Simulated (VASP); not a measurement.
# Mg2O5 (P6/mmm) in VASP: a series of runs

Runs on Mg2O5. Level: PBE. Tasks: single point.

Everything below comes from runs of VASP 6.6.1. Logs are shortened: lines on timing, memory, paths and dates and some standing lists are left out, and cuts for length are marked.

## (1) The cell of the first run

The structure is hexagonal, space group P6/mmm (No. 191). Conventional cell: a = 3.537 Å, b = 3.537 Å, c = 8.987 Å, α = 90.00°, β = 90.00°, γ = 120.00°. Mg (site symmetry 6mm) has 7 O at 1.92 to 2.18 Å within 2.5 Å. Within 2.7 Å of O (site symmetry 3m) lie 3 O at 2.04 Å and 3 Mg at 2.18 Å. Within 2.5 Å of O (site symmetry 6/mmm) lie 2 Mg at 1.92 Å.

The cell was generated, and may not be a known phase.

## (2) Single point, PBE

File INCAR:

```
PREC = Accurate ; ENCUT = 600
EDIFF = 1E-6 ; ISMEAR = 0
SIGMA = 0.2 ; LREAL = F
LASPH = T ; NELM = 120
ALGO = Normal ; ISIF = 2
LWAVE = F ; LCHARG = F
GGA = PE ; NBANDS = 26
GGA_COMPAT = F
```

File KPOINTS:

```
Automatic mesh
0
Gamma
  5 5 2
```

File POSCAR:

```
Mg2O5
1.0
    3.5373672166      0.0000000029      0.0000000000
   -1.7686836108      3.0634498706      0.0000000000
    0.0000000000      0.0000000000      8.9870198461
Mg O
2 5
Direct
    0.0000000000      0.0000000000      0.2624537243
    0.0000000000      0.0000000000      0.6891225022
    0.3333333333      0.6666666667      0.1773265045
    0.6666666667      0.3333333333      0.1773265045
    0.3333333333      0.6666666667      0.7742709173
    0.6666666667      0.3333333333      0.7742709173
    0.0000000000      0.0000000000      0.4757783599
```

Potentials or basis: VASP PAW PBE potentials, release 64 (Mg, O).

Run with:

```console
$ cat potpaw_PBE.64/Mg/POTCAR potpaw_PBE.64/O/POTCAR > POTCAR
$ mpirun -np 1 vasp_std > vasp.out
```

OUTCAR:

```text
PREC = Accurate
   ENCUT = 600
   EDIFF = 1E-6
   ISMEAR = 0
   LREAL = F
   LASPH = T
   NELM = 120
   ISIF = 2
   GGA = PE

 ion  position               nearest neighbor table
   1  0.000  0.000  0.262-   7 1.92   4 2.18   3 2.18   3 2.18   4 2.18   4 2.18   3 2.18
   2  0.000  0.000  0.689-   7 1.92   6 2.18   5 2.18   5 2.18   6 2.18   6 2.18   5 2.18
   3  0.333  0.667  0.177-   1 2.18   1 2.18   1 2.18
   4  0.667  0.333  0.177-   1 2.18   1 2.18   1 2.18
   5  0.333  0.667  0.774-   2 2.18   2 2.18   2 2.18
   6  0.667  0.333  0.774-   2 2.18   2 2.18   2 2.18
   7  0.000  0.000  0.476-   1 1.92   2 1.92

  LATTYP: Found a hexagonal cell.
 ALAT       =     3.5373672166
 C/A-ratio  =     2.5405956735

  Lattice vectors:

 A1 = (   3.5373672166,   0.0000000029,   0.0000000000)
 A2 = (  -1.7686836108,   3.0634498706,   0.0000000000)
 A3 = (   0.0000000000,   0.0000000000,   8.9870198461)

Analysis of symmetry for initial positions (statically):
=====================================================================
 Subroutine PRICEL returns:
 Original cell was already a primitive cell.

 Routine SETGRP: Setting up the symmetry group for a
 hexagonal supercell.

 Subroutine GETGRP returns: Found 12 space group operations
 (whereof 12 operations were pure point group operations)
 out of a pool of 24 trial point group operations.

The static configuration has the point symmetry C_6v.

Analysis of symmetry for dynamics (positions and initial velocities):
=====================================================================
 Subroutine PRICEL returns:
 Original cell was already a primitive cell.

 Routine SETGRP: Setting up the symmetry group for a
 hexagonal supercell.

 Subroutine GETGRP returns: Found 12 space group operations
 (whereof 12 operations were pure point group operations)
 out of a pool of 24 trial point group operations.

The dynamic configuration has the point symmetry C_6v.

 Subroutine INISYM returns: Found 12 space group operations
 (whereof 12 operations are pure point group operations),
 and found     1 'primitive' translations

----------------------------------------------------------------------------------------

                                     Primitive cell

  volume of cell :      97.3883

  direct lattice vectors                    reciprocal lattice vectors
     3.537367217  0.000000003  0.000000000     0.282696123  0.163214683  0.000000000
    -1.768683611  3.063449871  0.000000000    -0.000000000  0.326429366  0.000000000
     0.000000000  0.000000000  8.987019846     0.000000000  0.000000000  0.111271591

  length of vectors
     3.537367217  3.537367217  8.987019846     0.326429366  0.326429366  0.111271591

  position of ions in fractional coordinates (direct lattice)
     0.000000000  0.000000000  0.262453724
     0.000000000  0.000000000  0.689122502
     0.333333333  0.666666667  0.177326505
     0.666666667  0.333333333  0.177326505
     0.333333333  0.666666667  0.774270917
     0.666666667  0.333333333  0.774270917
     0.000000000  0.000000000  0.475778360

  ion indices of the primitive-cell ions
   primitive index   ion index
                 1           1
                 2           2
                 3           3
                 4           4
                 5           5
                 6           6
                 7           7

----------------------------------------------------------------------------------------

 KPOINTS: Automatic mesh

Automatic generation of k-mesh.
 Grid dimensions read from file:
 generate k-points for:    5    5    2

 Generating k-lattice:

  Cartesian coordinates                     Fractional coordinates (reciprocal lattice)
     0.056539225  0.032642937  0.000000000     0.200000000  0.000000000  0.000000000
    -0.000000000  0.065285873  0.000000000     0.000000000  0.200000000  0.000000000
     0.000000000  0.000000000  0.055635796     0.000000000  0.000000000  0.500000000

  Length of vectors
     0.065285873  0.065285873  0.055635796

  Shift w.r.t. Gamma in fractional coordinates (k-lattice)
     0.000000000  0.000000000  0.000000000

 Subroutine IBZKPT returns following result:
 ===========================================

 Found     10 irreducible k-points:

 Following reciprocal coordinates:
            Coordinates               Weight
  0.000000  0.000000  0.000000      1.000000
  0.200000  0.000000  0.000000      6.000000
  0.400000  0.000000  0.000000      6.000000
  0.200000  0.200000  0.000000      6.000000
  0.400000  0.200000  0.000000      6.000000
  0.000000  0.000000  0.500000      1.000000
  0.200000  0.000000  0.500000      6.000000
  0.400000  0.000000  0.500000      6.000000
  0.200000  0.200000  0.500000      6.000000
  0.400000  0.200000  0.500000      6.000000
   k-points           NKPTS =     10   k-points in BZ     NKDIM =     10   number of bands    NBANDS=     26
   number of dos      NEDOS =    301   number of ions     NIONS =      7
   total plane-waves  NPLWV =  56448
   dimension x,y,z NGX =    28 NGY =   28 NGZ =   72
   dimension x,y,z NGXF=    56 NGYF=   56 NGZF=  144
   ions per type =               2   5
   NGX,Y,Z   is equivalent  to a cutoff of  13.16, 13.16, 13.32 a.u.
   NGXF,Y,Z  is equivalent  to a cutoff of  26.32, 26.32, 26.64 a.u.
 SYSTEM =  unknown system
   PREC   = accura    normal or accurate (medium, high low for compatibility)
   ISTART =      0    job   : 0-new  1-cont  2-samecut
   ICHARG =      2    charge: 1-file 2-atom 10-const
   ISPIN  =      1    spin polarized calculation?
   LNONCOLLINEAR =      F non collinear calculations
   LSORBIT =      F    spin-orbit coupling
   LASPH  =      T    aspherical Exc in radial PAW
   ENCUT  =  600.0 eV  44.10 Ry    6.64 a.u.   7.07  7.07 17.95*2*pi/ulx,y,z
   NELM   =    120;   NELMIN=  2; NELMDL= -5     # of ELM steps
   EDIFF  = 0.1E-05   stopping-criterion for ELM
   LREAL  =      F    real-space projection
   EDIFFG = 0.1E-04   stopping-criterion for IOM
   NSW    =      0    number of steps for IOM
   IBRION =     -1    ionic relax: 0-MD 1-quasi-New 2-CG
   NFREE  =      0    steps in history (QN), initial steepest desc. (CG)
   ISIF   =      2    stress and relaxation
   ISYM   =      2    0-nonsym 1-usesym 2-fastsym
   POTIM  = 0.5000    time-step for ionic-motion
   TEBEG  =    0.0;   TEEND  =   0.0 temperature during run
   PSTRESS=    0.0 pullay stress
   NELECT =      34.0000    total number of electrons
   NUPDOWN=      -1.0000    fix difference up-down
   EMIN   =  10.00;   EMAX   =-10.00  energy-range for DOS
   EFERMI =   0.00;   METHOD = LEGACY
   ISMEAR =     0;   SIGMA  =   0.20  broadening in eV -4-tet -1-fermi 0-gaus
   EFERMI_NEDOS =   21; number of points for ismear=-14 and -15
   IALGO  =     38    algorithm
   IMIX   =      4    mixing-type and parameters
     AMIX     =   0.40;   BMIX     =  1.00
     AMIX_MAG =   1.60;   BMIX_MAG =  1.00
  volume/ion in A,a.u.               =      13.91        93.89
  Fermi-wavevector in a.u.,A,eV,Ry     =   1.152742  2.178367 18.079626  1.328815
  Thomas-Fermi vector in A             =   2.289391
   LORBIT       =      0    0 simple, 1 ext, 2 COOP (PROOUT), +10 PAW based schemes
   GGA     = PE    functional components
   LHFCALC =     F    Hartree Fock is set to
   AEXX    =    0.0000 exact exchange contribution
   IVDW    =     0    specifies the selected vdW correction
   LEPSILON=     F    determine dielectric tensor
   LRPA    =     F    only Hartree local field effects (RPA)
 non-spin polarized calculation
 Gauss-broadening in eV      SIGMA  =   0.20
  energy-cutoff  :      600.00
  volume of cell :       97.39
 maximum number of plane-waves:      3264
   NGX = 15   NGY = 15   NGZ = 35

 number of electron      34.0000004 magnetization

 Free energy of the ion-electron system (eV)
  ---------------------------------------------------
  ext. energy  EPLUGINS =         0.00000000
  ---------------------------------------------------
  free energy    TOTEN  =       -30.41595791 eV

  energy without entropy =      -30.20173677  energy(sigma->0) =      -30.30884734

 E-fermi :  -0.9019     XC(G=0):  -8.6289

 val. band max:       -0.9431910987   @ k =   0.2000   0.2000   0.5000
 cond. band min:      -0.8931928899   @ k =   0.2000   0.0000   0.0000
 fundamental gap:      0.0499982088
 Fermi energy:        -0.9018669654

 k-point     1 :       0.0000    0.0000    0.0000
  band No.  band energies     occupation
      1     -19.8860      2.00000
      2     -19.8571      2.00000
      3     -16.2861      2.00000
      4     -15.2690      2.00000
      5     -15.2597      2.00000
      6      -4.9257      2.00000
[... 18 lines left out ...]
     25      11.3976      0.00000
     26      14.7299      0.00000

 k-point     2 :       0.2000    0.0000    0.0000
  band No.  band energies     occupation
      1     -19.5775      2.00000
      2     -19.5504      2.00000
      3     -16.2381      2.00000
      4     -15.8115      2.00000
      5     -15.8007      2.00000
      6      -5.2827      2.00000
[... 18 lines left out ...]
     25      11.5670      0.00000
     26      12.6088      0.00000

 k-point     3 :       0.4000    0.0000    0.0000
  band No.  band energies     occupation
      1     -18.8127      2.00000
      2     -18.7910      2.00000
      3     -16.9159      2.00000
      4     -16.8967      2.00000
      5     -16.1555      2.00000
      6      -5.7301      2.00000
[... 166 lines left out ...]
 k-point     9 :       0.2000    0.2000    0.5000
  band No.  band energies     occupation
      1     -19.0126      2.00000
      2     -18.9953      2.00000
      3     -16.6412      2.00000
      4     -16.6281      2.00000
      5     -16.1747      2.00000
      6      -6.0615      2.00000
[... 18 lines left out ...]
     25      11.0849      0.00000
     26      11.1709      0.00000

 k-point    10 :       0.4000    0.2000    0.5000
  band No.  band energies     occupation
      1     -18.3308      2.00000
      2     -18.3133      2.00000
      3     -17.4695      2.00000
      4     -17.4554      2.00000
      5     -16.1357      2.00000
      6      -6.5078      2.00000
[... 18 lines left out ...]
     25      10.1261      0.00000
     26      10.3635      0.00000

------------------------ aborting loop because EDIFF is reached ----------------------------------------

  FORCE on cell =-STRESS in cart. coord.  units (eV):
  Direction    XX          YY          ZZ          XY          YZ          ZX
  --------------------------------------------------------------------------------------
  -------------------------------------------------------------------------------------
  Total       -0.1694608     -0.1694608     -0.0481886     -0.0000000      0.0000000     -0.0000000
  in kB       -2.7878741     -2.7878741     -0.7927724     -0.0000000      0.0000000     -0.0000000
  external PRESSURE =      -2.1228402 kB  Pullay stress =       0.0000000 kB

 VOLUME and BASIS-vectors are now :
 -----------------------------------------------------------------------------
  energy-cutoff  :      600.00
  volume of cell :       97.39
      direct lattice vectors                 reciprocal lattice vectors
     3.537367217  0.000000003  0.000000000     0.282696123  0.163214683  0.000000000
    -1.768683611  3.063449871  0.000000000    -0.000000000  0.326429366  0.000000000
     0.000000000  0.000000000  8.987019846     0.000000000  0.000000000  0.111271591

 POSITION                                       TOTAL-FORCE (eV/Angst)
 -----------------------------------------------------------------------------------
      0.00000      0.00000      2.35868        -0.000000     -0.000000     -0.009022
      0.00000      0.00000      6.19316        -0.000000     -0.000000      0.007692
     -0.00000      2.04230      1.59364        -0.000000     -0.000000      0.008720
      1.76868      1.02115      1.59364         0.000000      0.000000      0.008720
     -0.00000      2.04230      6.95839        -0.000000      0.000000     -0.009181
      1.76868      1.02115      6.95839         0.000000     -0.000000     -0.009181
      0.00000      0.00000      4.27583        -0.000000      0.000000      0.002252
 -----------------------------------------------------------------------------------
    total drift:                                0.000000      0.000000     -0.000002

  FREE ENERGIE OF THE ION-ELECTRON SYSTEM (eV)
  ---------------------------------------------------
  free  energy   TOTEN  =       -30.4159579103 eV

  energy  without entropy=      -30.2017367671  energy(sigma->0) =      -30.30884734
```

Wall time 50 s (1 thread of Intel Xeon 8481C, shared host); peak memory 0.23 GiB.

Results:

```yaml
Free_energy: -30.4160 eV
Pressure: -0.2 GPa
Largest_force: 0.009 eV/Å
Band_gap_on_the_k_mesh: zero (bands 17 and 18 overlap by 0.43 eV)
```

Forces on the atoms (eV/Å):
```
Mg   0.000  0.000 -0.009
Mg   0.000  0.000  0.008
O    0.000  0.000  0.009
O    0.000  0.000  0.009
O    0.000  0.000 -0.009
O    0.000  0.000 -0.009
O    0.000  0.000  0.002
```

Stress tensor (GPa, compression positive):
```
-0.28  0.00  0.00
 0.00 -0.28  0.00
 0.00  0.00 -0.08
```

Caveat: the k points lie up to 0.41 Å⁻¹ apart; semilocal functionals underestimate gaps, and a narrow one can read as zero.

## (3) Single point, PBE

This run uses another cell than the first one, of 16.78 Å³/atom.

File INCAR:

```
SYSTEM = Mg2O5
ALGO     = Normal         ! electronic algorithm
EDIFF    = 1E-6           ! SCF threshold, eV
ENCUT    = 600            ! plane-wave cutoff, eV
GGA      = PE             ! functional
GGA_COMPAT= .FALSE.      
ISIF     = 2              ! what is computed and relaxed
ISMEAR   = 0              ! smearing method
LASPH    = .TRUE.         ! aspherical terms in the spheres
LCHARG   = .TRUE.         ! write CHGCAR
LELF     = .TRUE.         ! ELF
LREAL    = .FALSE.        ! projectors in reciprocal space
LVHAR    = .TRUE.       
LWAVE    = .FALSE.        ! write WAVECAR
NBANDS   = 26             ! bands
NELM     = 120            ! most SCF steps
PREC     = Accurate       ! precision mode
SIGMA    = 0.2            ! smearing width, eV
```

File KPOINTS:

```
k-points
0
G
  5 5 3
  0 0 0
```

File POSCAR:

```
Mg2O5
1.0
    4.2161787670      0.0000000000      0.0000000000
   -2.1080893835      3.6513179192      0.0000000000
    0.0000000000      0.0000000000      7.6289239480
Mg O
2 5
Direct
    0.0000000000      0.0000000000      0.5000000000
    0.0000000000      0.0000000000      0.0000000000
    0.0000000000      0.0000000000      0.7612169640
    0.0000000000      0.0000000000      0.2387830360
    0.5000000000      0.0000000000      0.5000000000
    0.0000000000      0.5000000000      0.5000000000
    0.5000000000      0.5000000000      0.5000000000
```

Potentials or basis: VASP PAW PBE potentials, release 64 (Mg, O).

Run with:

```console
$ cat potpaw_PBE.64/Mg/POTCAR potpaw_PBE.64/O/POTCAR > POTCAR
$ mpirun -np 1 vasp_std > vasp.out
```

It used 54 s of CPU time on 1 thread of Intel(R) Xeon(R) Processor (Emerald Rapids), with other jobs on the host.

It converged, with:

```yaml
Free_energy: -28.5830 eV
Pressure: -0.3 GPa
Largest_force: 0.035 eV/Å
Band_gap_on_the_k_mesh: zero (bands 17 and 18 overlap by 0.22 eV)
```

Forces on the atoms (eV/Å):
```
Mg   0.000  0.000  0.000
Mg   0.000  0.000  0.000
O    0.000  0.000 -0.035
O    0.000  0.000  0.035
O    0.000  0.000  0.000
O    0.000  0.000  0.000
O    0.000  0.000  0.000
```

Stress tensor (GPa, compression positive):
```
-0.38  0.00  0.00
 0.00 -0.38  0.00
 0.00  0.00 -0.07
```

Levels at points of the mesh, in eV from the Fermi level:
```tsv
k point	band 13	band 14	band 15	band 16	band 17	band 18	band 19	band 20	band 21	band 22
(0.00, 0.00, 0.00)	-0.26	-0.19	-0.19	-0.17	-0.17	1.15	2.22	2.42	2.42	7.97
```

Caveat: semilocal functionals underestimate gaps, and a narrow one can read as zero.

The gap in the log of VASP goes by the Fermi energy; the results here count the filled bands.